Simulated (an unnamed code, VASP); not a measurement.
## One calculation of Be, two programs

```
CELL_PARAMETERS angstrom
3.55885 0.00000 0.00000
-1.77943 3.08206 0.00000
0.00000 0.00000 2.17532
ATOMIC_POSITIONS crystal
Be 0.00000 0.00000 0.00000
Be 0.33333 0.66667 0.50000
Be 0.66667 0.33333 0.50000
```

Alike in both runs: task relaxation of cell and atoms; functional PBEsol; k mesh 15 × 15 × 20; occupations gaussian, width 0.1 eV; no spin polarisation.

|  | VASP | unnamed code |
| --- | --- | --- |
| version | VASP 6.6.1 | unnamed code |
| potentials or method | VASP PAW PBE potentials, release 64 (Be) | scalar-relativistic, plane waves, PAW |
| plane-wave cutoff (eV) | 600 | 420 |
| valence electrons in the cell | 6 | 6 |

```tsv
	VASP	unnamed code	unnamed code less VASP
gap on the k mesh at the Fermi level, each at its own relaxed structure (eV)	none	none	-
relaxed volume (Å³/atom)	8.02	7.99	-0.026
relaxed length of the cell vector where the two differ most in proportion (Å)	3.566	3.561	-0.0045
```

VASP's potentials were made for PBE, not for PBEsol. A gap of «none» marks a metal or a gap that the smearing closes.
